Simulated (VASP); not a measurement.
# SrSc3Zn (Pm-3m) in VASP: further runs

The runs below take SrSc3Zn through single point, relaxation of cell and atoms, with PBE.

Program: VASP 6.6.1. These are calculated values, not measurements. Logs are shortened: lines on timing, memory, paths and dates and some standing lists are left out, and cuts for length are marked.

## Step 1: The cell of the first run

The structure is cubic, space group Pm-3m (No. 221). The conventional cell has a = 5.269 Å, b = 5.269 Å, c = 5.269 Å, α = 90.00°, β = 90.00°, γ = 90.00°. Sr (site symmetry m-3m) has 12 Sc at 3.73 Å and 8 Zn at 4.56 Å within 4.9 Å. Sc (site symmetry 4/mmm) has 2 Zn at 2.63 Å within 3.5 Å. Zn (site symmetry m-3m) has 6 Sc at 2.63 Å within 3.5 Å.

The cell was generated, and may not be a known phase.

## Step 2: Single point, PBE

File INCAR:

```
SYSTEM = SrSc3Zn
ALGO = Normal
EDIFF = 1E-6
ENCUT = 500
GGA = PE
GGA_COMPAT = .FALSE.
ISIF = 2
ISMEAR = 0
LASPH = .TRUE.
LCHARG = .TRUE.
LELF = .TRUE.
LREAL = .FALSE.
LVHAR = .TRUE.
LWAVE = .FALSE.
NBANDS = 36
NELM = 120
PREC = Accurate
SIGMA = 0.1
```

File KPOINTS:

```
k-points
0
G
  4 4 4
  0 0 0
```

File POSCAR:

```
SrSc3Zn
1.0
    5.2691624558      0.0000000000      0.0000000000
    0.0000000000      5.2691624558      0.0000000000
    0.0000000000      0.0000000000      5.2691624558
Sr Sc Zn
1 3 1
Direct
    0.5000000000      0.5000000000      0.5000000000
    0.5000000000      0.0000000000      0.0000000000
    0.0000000000      0.5000000000      0.0000000000
    0.0000000000      0.0000000000      0.5000000000
    0.0000000000      0.0000000000      0.0000000000
```

Potentials or basis: VASP PAW PBE potentials, release 64 (Sr_sv, Sc_sv, Zn).

Run with:

```console
$ cat potpaw_PBE.64/Sr_sv/POTCAR potpaw_PBE.64/Sc_sv/POTCAR potpaw_PBE.64/Zn/POTCAR > POTCAR
$ mpirun -np 1 vasp_std > vasp.out
```

OUTCAR:

```text
SYSTEM = SrSc3Zn
   EDIFF = 1E-6
   ENCUT = 500
   GGA = PE
   ISIF = 2
   ISMEAR = 0
   LASPH = .TRUE.
   LREAL = .FALSE.
   NELM = 120
   PREC = Accurate

 ion  position               nearest neighbor table
   1  0.500  0.500  0.500-   2 3.73   3 3.73   4 3.73   2 3.73   3 3.73   2 3.73   4 3.73   2 3.73
                             3 3.73   4 3.73   3 3.73   4 3.73
   2  0.500  0.000  0.000-   5 2.63   5 2.63   1 3.73   1 3.73   1 3.73   1 3.73
   3  0.000  0.500  0.000-   5 2.63   5 2.63   1 3.73   1 3.73   1 3.73   1 3.73
   4  0.000  0.000  0.500-   5 2.63   5 2.63   1 3.73   1 3.73   1 3.73   1 3.73
   5  0.000  0.000  0.000-   2 2.63   3 2.63   4 2.63   4 2.63   3 2.63   2 2.63

  LATTYP: Found a simple cubic cell.
 ALAT       =     5.2691624558

  Lattice vectors:

 A1 = (   5.2691624558,   0.0000000000,   0.0000000000)
 A2 = (   0.0000000000,   5.2691624558,   0.0000000000)
 A3 = (   0.0000000000,   0.0000000000,   5.2691624558)

Analysis of symmetry for initial positions (statically):
=====================================================================
 Subroutine PRICEL returns:
 Original cell was already a primitive cell.

 Routine SETGRP: Setting up the symmetry group for a
 simple cubic supercell.

 Subroutine GETGRP returns: Found 48 space group operations
 (whereof 48 operations were pure point group operations)
 out of a pool of 48 trial point group operations.

The static configuration has the point symmetry O_h .

Analysis of symmetry for dynamics (positions and initial velocities):
=====================================================================
 Subroutine PRICEL returns:
 Original cell was already a primitive cell.

 Routine SETGRP: Setting up the symmetry group for a
 simple cubic supercell.

 Subroutine GETGRP returns: Found 48 space group operations
 (whereof 48 operations were pure point group operations)
 out of a pool of 48 trial point group operations.

The dynamic configuration has the point symmetry O_h .

 Subroutine INISYM returns: Found 48 space group operations
 (whereof 48 operations are pure point group operations),
 and found     1 'primitive' translations

----------------------------------------------------------------------------------------

                                     Primitive cell

  volume of cell :     146.2934

  direct lattice vectors                    reciprocal lattice vectors
     5.269162456  0.000000000  0.000000000     0.189783482  0.000000000  0.000000000
     0.000000000  5.269162456  0.000000000     0.000000000  0.189783482  0.000000000
     0.000000000  0.000000000  5.269162456     0.000000000  0.000000000  0.189783482

  length of vectors
     5.269162456  5.269162456  5.269162456     0.189783482  0.189783482  0.189783482

  position of ions in fractional coordinates (direct lattice)
     0.500000000  0.500000000  0.500000000
     0.500000000  0.000000000  0.000000000
     0.000000000  0.500000000  0.000000000
     0.000000000  0.000000000  0.500000000
     0.000000000  0.000000000  0.000000000

  ion indices of the primitive-cell ions
   primitive index   ion index
                 1           1
                 2           2
                 3           3
                 4           4
                 5           5

----------------------------------------------------------------------------------------

 KPOINTS: k-points

Automatic generation of k-mesh.
 Grid dimensions read from file:
 generate k-points for:    4    4    4

 Generating k-lattice:

  Cartesian coordinates                     Fractional coordinates (reciprocal lattice)
     0.047445871  0.000000000  0.000000000     0.250000000  0.000000000  0.000000000
     0.000000000  0.047445871  0.000000000     0.000000000  0.250000000  0.000000000
     0.000000000  0.000000000  0.047445871     0.000000000  0.000000000  0.250000000

  Length of vectors
     0.047445871  0.047445871  0.047445871

  Shift w.r.t. Gamma in fractional coordinates (k-lattice)
     0.000000000  0.000000000  0.000000000

 Subroutine IBZKPT returns following result:
 ===========================================

 Found     10 irreducible k-points:

 Following reciprocal coordinates:
            Coordinates               Weight
  0.000000  0.000000  0.000000      1.000000
  0.250000  0.000000  0.000000      6.000000
  0.500000  0.000000  0.000000      3.000000
  0.250000  0.250000  0.000000     12.000000
  0.500000  0.250000  0.000000     12.000000
  0.500000  0.500000  0.000000      3.000000
  0.250000  0.250000  0.250000      8.000000
  0.500000  0.250000  0.250000     12.000000
  0.500000  0.500000  0.250000      6.000000
  0.500000  0.500000  0.500000      1.000000
   k-points           NKPTS =     10   k-points in BZ     NKDIM =     10   number of bands    NBANDS=     36
   number of dos      NEDOS =    301   number of ions     NIONS =      5
   total plane-waves  NPLWV =  64000
   dimension x,y,z NGX =    40 NGY =   40 NGZ =   40
   dimension x,y,z NGXF=    80 NGYF=   80 NGZF=   80
   ions per type =               1   3   1
   NGX,Y,Z   is equivalent  to a cutoff of  12.62, 12.62, 12.62 a.u.
   NGXF,Y,Z  is equivalent  to a cutoff of  25.24, 25.24, 25.24 a.u.
 SYSTEM =  SrSc3Zn
   PREC   = accura    normal or accurate (medium, high low for compatibility)
   ISTART =      0    job   : 0-new  1-cont  2-samecut
   ICHARG =      2    charge: 1-file 2-atom 10-const
   ISPIN  =      1    spin polarized calculation?
   LNONCOLLINEAR =      F non collinear calculations
   LSORBIT =      F    spin-orbit coupling
   LASPH  =      T    aspherical Exc in radial PAW
   ENCUT  =  500.0 eV  36.75 Ry    6.06 a.u.   9.61  9.61  9.61*2*pi/ulx,y,z
   NELM   =    120;   NELMIN=  2; NELMDL= -5     # of ELM steps
   EDIFF  = 0.1E-05   stopping-criterion for ELM
   LREAL  =      F    real-space projection
   EDIFFG = 0.1E-04   stopping-criterion for IOM
   NSW    =      0    number of steps for IOM
   IBRION =     -1    ionic relax: 0-MD 1-quasi-New 2-CG
   NFREE  =      0    steps in history (QN), initial steepest desc. (CG)
   ISIF   =      2    stress and relaxation
   ISYM   =      2    0-nonsym 1-usesym 2-fastsym
   POTIM  = 0.5000    time-step for ionic-motion
   TEBEG  =    0.0;   TEEND  =   0.0 temperature during run
   PSTRESS=    0.0 pullay stress
[... 8 lines left out ...]
     AMIX     =   0.40;   BMIX     =  1.00
     AMIX_MAG =   1.60;   BMIX_MAG =  1.00
  volume/ion in A,a.u.               =      29.26       197.45
  Fermi-wavevector in a.u.,A,eV,Ry     =   1.181556  2.232816 18.994733  1.396073
  Thomas-Fermi vector in A             =   2.317827
   LORBIT       =      0    0 simple, 1 ext, 2 COOP (PROOUT), +10 PAW based schemes
   GGA     = PE    functional components
   LHFCALC =     F    Hartree Fock is set to
   AEXX    =    0.0000 exact exchange contribution
   IVDW    =     0    specifies the selected vdW correction
   LEPSILON=     F    determine dielectric tensor
   LRPA    =     F    only Hartree local field effects (RPA)
 non-spin polarized calculation
 Gauss-broadening in eV      SIGMA  =   0.10
  energy-cutoff  :      500.00
  volume of cell :      146.29
 maximum number of plane-waves:      3764
 NGX is ok and might be reduce to    40

 number of electron      55.0000023 magnetization

 Free energy of the ion-electron system (eV)
  ---------------------------------------------------
  ext. energy  EPLUGINS =         0.00000000
  ---------------------------------------------------
  free energy    TOTEN  =       -20.47118988 eV

  energy without entropy =      -20.42616382  energy(sigma->0) =      -20.44867685

 E-fermi :   2.6298     XC(G=0):  -9.0747

 val. band max:        2.6259639143   @ k =   0.2500   0.0000   0.0000
 cond. band min:       2.7124790293   @ k =   0.2500   0.2500   0.0000
 fundamental gap:      0.0865151150
 Fermi energy:         2.6297580093

 k-point     1 :       0.0000    0.0000    0.0000
  band No.  band energies     occupation
      1     -47.4883      2.00000
      2     -47.4777      2.00000
      3     -47.4777      2.00000
      4     -32.9700      2.00000
      5     -26.1522      2.00000
      6     -26.1522      2.00000
[... 28 lines left out ...]
     35       4.7256      0.00000
     36       4.7259      0.00000

 k-point     2 :       0.2500    0.0000    0.0000
  band No.  band energies     occupation
      1     -47.4869      2.00000
      2     -47.4790      2.00000
      3     -47.4777      2.00000
      4     -32.9700      2.00000
      5     -26.1484      2.00000
      6     -26.1484      2.00000
[... 28 lines left out ...]
     35       4.2415      0.00000
     36       4.6761      0.00000

 k-point     3 :       0.5000    0.0000    0.0000
  band No.  band energies     occupation
      1     -47.4848      2.00000
      2     -47.4811      2.00000
      3     -47.4777      2.00000
      4     -32.9699      2.00000
      5     -26.1431      2.00000
      6     -26.1425      2.00000
[... 28 lines left out ...]
     35       4.2945      0.00000
     36       4.2945      0.00000

 k-point     4 :       0.2500    0.2500    0.0000
  band No.  band energies     occupation
      1     -47.4857      2.00000
      2     -47.4794      2.00000
      3     -47.4785      2.00000
      4     -32.9699      2.00000
      5     -26.1554      2.00000
      6     -26.1451      2.00000
[... 28 lines left out ...]
     35       4.1740      0.00000
     36       4.3866      0.00000

 k-point     5 :       0.5000    0.2500    0.0000
  band No.  band energies     occupation
      1     -47.4837      2.00000
      2     -47.4811      2.00000
      3     -47.4787      2.00000
      4     -32.9698      2.00000
      5     -26.1584      2.00000
      6     -26.1406      2.00000
[... 28 lines left out ...]
     35       4.1666      0.00000
     36       4.3309      0.00000

 k-point     6 :       0.5000    0.5000    0.0000
  band No.  band energies     occupation
      1     -47.4812      2.00000
      2     -47.4811      2.00000
      3     -47.4811      2.00000
      4     -32.9697      2.00000
      5     -26.1666      2.00000
      6     -26.1383      2.00000
[... 28 lines left out ...]
     35       3.7050      0.00000
     36       4.0731      0.00000

 k-point     7 :       0.2500    0.2500    0.2500
  band No.  band energies     occupation
      1     -47.4847      2.00000
      2     -47.4794      2.00000
      3     -47.4794      2.00000
      4     -32.9698      2.00000
      5     -26.1575      2.00000
      6     -26.1520      2.00000
[... 28 lines left out ...]
     35       4.1987      0.00000
     36       4.2700      0.00000

 k-point     8 :       0.5000    0.2500    0.2500
  band No.  band energies     occupation
      1     -47.4829      2.00000
      2     -47.4811      2.00000
      3     -47.4794      2.00000
      4     -32.9697      2.00000
      5     -26.1595      2.00000
      6     -26.1573      2.00000
[... 28 lines left out ...]
     35       3.9841      0.00000
     36       4.1834      0.00000

 k-point     9 :       0.5000    0.5000    0.2500
  band No.  band energies     occupation
      1     -47.4811      2.00000
      2     -47.4811      2.00000
      3     -47.4811      2.00000
      4     -32.9695      2.00000
      5     -26.1669      2.00000
      6     -26.1586      2.00000
[... 28 lines left out ...]
     35       3.7546      0.00000
     36       3.9632      0.00000

 k-point    10 :       0.5000    0.5000    0.5000
  band No.  band energies     occupation
      1     -47.4810      2.00000
      2     -47.4810      2.00000
      3     -47.4810      2.00000
      4     -32.9694      2.00000
      5     -26.1672      2.00000
      6     -26.1672      2.00000
[... 28 lines left out ...]
     35       3.5816      0.00000
     36       4.1631      0.00000

------------------------ aborting loop because EDIFF is reached ----------------------------------------

  FORCE on cell =-STRESS in cart. coord.  units (eV):
  Direction    XX          YY          ZZ          XY          YZ          ZX
  --------------------------------------------------------------------------------------
  -------------------------------------------------------------------------------------
  Total        0.0926666      0.0926666      0.0926666      0.0000000      0.0000000     -0.0000000
  in kB        1.0148663      1.0148663      1.0148663      0.0000000      0.0000000     -0.0000000
  external PRESSURE =       1.0148663 kB  Pullay stress =       0.0000000 kB

 VOLUME and BASIS-vectors are now :
 -----------------------------------------------------------------------------
  energy-cutoff  :      500.00
  volume of cell :      146.29
      direct lattice vectors                 reciprocal lattice vectors
     5.269162456  0.000000000  0.000000000     0.189783482  0.000000000  0.000000000
     0.000000000  5.269162456  0.000000000     0.000000000  0.189783482  0.000000000
     0.000000000  0.000000000  5.269162456     0.000000000  0.000000000  0.189783482

 POSITION                                       TOTAL-FORCE (eV/Angst)
 -----------------------------------------------------------------------------------
      2.63458      2.63458      2.63458         0.000000      0.000000      0.000000
      2.63458      0.00000      0.00000         0.000000      0.000000      0.000000
      0.00000      2.63458      0.00000         0.000000      0.000000      0.000000
      0.00000      0.00000      2.63458         0.000000      0.000000      0.000000
      0.00000      0.00000      0.00000         0.000000      0.000000      0.000000
 -----------------------------------------------------------------------------------
    total drift:                                0.000000      0.000000     -0.000000

  FREE ENERGIE OF THE ION-ELECTRON SYSTEM (eV)
  ---------------------------------------------------
  free  energy   TOTEN  =       -20.4711898794 eV

  energy  without entropy=      -20.4261638218  energy(sigma->0) =      -20.44867685
```

Wall time 75 s (1 thread of Intel Xeon 8481C, shared host); peak memory 0.26 GiB.

What came out:

```yaml
Free_energy: -20.4712 eV
Pressure: 0.1 GPa
Band_gap_on_the_k_mesh: zero (an odd number of electrons rules out a gap without spin polarisation)
```

## Step 3: Relaxation of cell and atoms, PBE

This run uses another cell than the first one, of 17.75 Å³/atom.

File INCAR:

```
ALGO = Normal
EDIFF = 1E-7
EDIFFG = -0.04
ENCUT = 500
GGA = PE
GGA_COMPAT = False
IBRION = 2
ISIF = 3
ISMEAR = 0
LASPH = True
LCHARG = False
LREAL = False
LWAVE = False
NELM = 120
NELMIN = 4
NSW = 90
PREC = Accurate
SIGMA = 0.1
```

File KPOINTS:

```
k-points
0
Gamma
  4 4 4
```

POSCAR: that of step 2 with these lines changed.

```diff
@@ -2,5 +2,5 @@
 1.0
-    5.2691624558      0.0000000000      0.0000000000
-    0.0000000000      5.2691624558      0.0000000000
-    0.0000000000      0.0000000000      5.2691624558
+    4.4606508900      0.0000000000      0.0000000000
+    0.0000000000      4.4606508900      0.0000000000
+    0.0000000000      0.0000000000      4.4606508900
 Sr Sc Zn
```

Potentials or basis: VASP PAW PBE potentials, release 64 (Sr_sv, Sc_sv, Zn).

Run with:

```console
$ cat potpaw_PBE.64/Sr_sv/POTCAR potpaw_PBE.64/Sc_sv/POTCAR potpaw_PBE.64/Zn/POTCAR > POTCAR
$ mpirun -np 1 vasp_std > vasp.out
```

It took 2.9 min on 1 thread of Intel Xeon 8481C, shared host; peak memory 0.23 GiB.

It converged, with:

```
Free energy                           : -20.4211 eV
Relaxed volume                        : 29.32 Å³/atom
Relaxed cell                          : a = 5.273 Å, b = 5.273 Å, c = 5.273 Å, α = 90.00°, β = 90.00°, γ = 90.00°
Space group after relaxing (to 0.1 Å) : Pm-3m (No. 221)
Energy gained by relaxing             : 1228.7 meV/atom
Ionic steps                           : 4
Pressure after relaxing               : -0.2 GPa
Band gap on the k mesh                : zero (an odd number of electrons rules out a gap without spin polarisation)
```

Step by step:
| step | energy change (eV) | largest force (eV/Å) | pressure (GPa) | volume (Å³) |
| --- | --- | --- | --- | --- |
| 1 | 0.0000 | 0.0000 | 50.74 | 88.76 |
| 2 | -5.3453 | 0.0000 | -5.90 | 182.31 |
| 3 | -6.1400 | 0.0000 | 0.62 | 143.87 |
| 4 | -6.1437 | 0.0000 | -0.17 | 146.61 |

Final structure:
```
Sr Sc Zn
1.0
     5.27298    0.00000    0.00000
     0.00000    5.27298    0.00000
     0.00000    0.00000    5.27298
Sr Sc Zn
1 3 1
Direct
  0.50000 0.50000 0.50000
  0.50000 0.00000 0.00000
  0.00000 0.50000 0.00000
  0.00000 0.00000 0.50000
  0.00000 0.00000 0.00000
```

Levels at points of the mesh, in eV from the Fermi level:
```tsv
k point	band 25	band 26	band 27	band 28	band 29	band 30	band 31	band 32
(0.00, 0.00, 0.00)	-1.03	-0.17	-0.17	-0.17	0.12	0.12	0.12	1.33
(0.50, 0.00, 0.00)	-0.60	-0.60	-0.31	0.12	0.30	0.30	0.32	0.69
(0.50, 0.50, 0.00)	-1.32	-0.75	0.18	0.18	0.35	0.44	0.44	0.54
(0.50, 0.50, 0.50)	-2.40	-0.92	0.19	0.19	0.19	0.69	0.69	0.69
```

Caveat: the volume moved by over 15 % at a fixed basis, so the end points are rough.

## Step 4: Single point, PBE, collinear spin

File INCAR:

```
SYSTEM = SrSc3Zn
PREC = Accurate
ENCUT = 500
EDIFF = 1E-6
ISMEAR = 0
SIGMA = 0.1
LREAL = .FALSE.
LASPH = .TRUE.
NELM = 200
ALGO = Normal
ISIF = 2
LWAVE = .FALSE.
LCHARG = .FALSE.
ISPIN = 2
MAGMOM = 0 1 1 1 0
LORBIT = 11
LMAXMIX = 4
GGA = PE
NBANDS = 40
GGA_COMPAT = .FALSE.
```

File KPOINTS:

```
Automatic mesh
0
G
  4 4 4
  0 0 0
```

POSCAR: that of step 3 with these lines changed.

```diff
@@ -2,5 +2,5 @@
 1.0
-    4.4606508900      0.0000000000      0.0000000000
-    0.0000000000      4.4606508900      0.0000000000
-    0.0000000000      0.0000000000      4.4606508900
+    5.2691624558      0.0000000000      0.0000000000
+    0.0000000000      5.2691624558      0.0000000000
+    0.0000000000      0.0000000000      5.2691624558
 Sr Sc Zn
```

Run with:

```console
$ cat potpaw_PBE.64/Sr_sv/POTCAR potpaw_PBE.64/Sc_sv/POTCAR potpaw_PBE.64/Zn/POTCAR > POTCAR
$ mpirun -np 1 vasp_std > vasp.out
```

It took 2.9 min on 1 thread of Intel Xeon 8481C, shared host; peak memory 0.33 GiB.

The run converged. Its results:

```
Free energy                                           : -20.4712 eV
Pressure                                              : 0.1 GPa
Net moment                                            : 0.00 μB per cell
Valence electrons inside the program's atomic spheres : Sr 7.98; Sc 9.28; Zn 11.00
```

Levels at points of the mesh, in eV from the Fermi level:
Spin up:
| k point | band 24 | band 25 | band 26 | band 27 | band 28 | band 29 | band 30 | band 31 | band 32 | band 33 |
| --- | --- | --- | --- | --- | --- | --- | --- | --- | --- | --- |
| (0.00, 0.00, 0.00) | -1.03 | -1.03 | -0.17 | -0.17 | -0.17 | 0.12 | 0.12 | 0.12 | 1.33 | 1.33 |
| (0.50, 0.00, 0.00) | -1.01 | -0.60 | -0.60 | -0.31 | 0.12 | 0.30 | 0.30 | 0.32 | 0.69 | 1.08 |
| (0.50, 0.50, 0.00) | -2.34 | -1.32 | -0.75 | 0.18 | 0.18 | 0.35 | 0.44 | 0.44 | 0.54 | 1.03 |
| (0.50, 0.50, 0.50) | -2.41 | -2.41 | -0.92 | 0.19 | 0.19 | 0.19 | 0.69 | 0.69 | 0.69 | 0.95 |
Spin down:
```
           k point  band 24  band 25  band 26  band 27  band 28  band 29  band 30  band 31  band 32  band 33
(0.00, 0.00, 0.00)    -1.03    -1.03    -0.17    -0.17    -0.17     0.12     0.12     0.12     1.33     1.33
(0.50, 0.00, 0.00)    -1.01    -0.60    -0.60    -0.31     0.12     0.30     0.30     0.32     0.69     1.08
(0.50, 0.50, 0.00)    -2.34    -1.32    -0.75     0.18     0.18     0.35     0.44     0.44     0.54     1.03
(0.50, 0.50, 0.50)    -2.41    -2.41    -0.92     0.19     0.19     0.19     0.69     0.69     0.69     0.95
```

## Step 5: Overview

```csv
task,spin,cell,gap on the mesh (eV),pressure (GPa)
single point,off,"a = 5.269 Å, 5 atoms",none,0.1
relaxation of cell and atoms,off,"relaxed from a = 4.461 Å, 5 atoms",none,-0.2
single point,collinear,"a = 5.269 Å, 5 atoms",none,0.1
```

Alike in all rows: level PBE; potentials or basis VASP PAW PBE potentials, release 64 (Sr_sv, Sc_sv, Zn); k mesh 4 × 4 × 4; cutoff (eV) 500; smearing gaussian 0.1 eV.

Caveats: the volume moved by over 15 % at a fixed basis, so the end points are rough (at least some runs).

Total energies depend on the potentials used, so only differences within one code and one set of settings carry meaning.

The gap in the log of VASP goes by the Fermi energy; the results here count the filled bands.